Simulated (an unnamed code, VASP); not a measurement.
**GaP in VASP and in the unnamed code**

```
CELL_PARAMETERS angstrom
0.00000 2.65209 2.65209
2.65209 0.00000 2.65209
2.65209 2.65209 0.00000
ATOMIC_POSITIONS crystal
P 0.25000 0.25000 0.25000
Ga 0.00000 0.00000 0.00000
```

Alike in both runs: task single point; functional r2SCAN; k mesh 8 × 8 × 8; no spin polarisation.

```csv
,VASP,unnamed code
version,VASP 6.6.1,unnamed code
potentials or method,"VASP PAW PBE potentials, release 64 (P, Ga_d), cutoff 550 eV",PAW plane waves
occupations,"fermi-dirac, width 0.1 eV",fermi-dirac
valence electrons in the cell,18,18
```

```csv
,VASP,unnamed code,unnamed code less VASP
pressure (GPa),8.6,8.6,+0.01
```

VASP's potentials were made for PBE, not for r2SCAN.
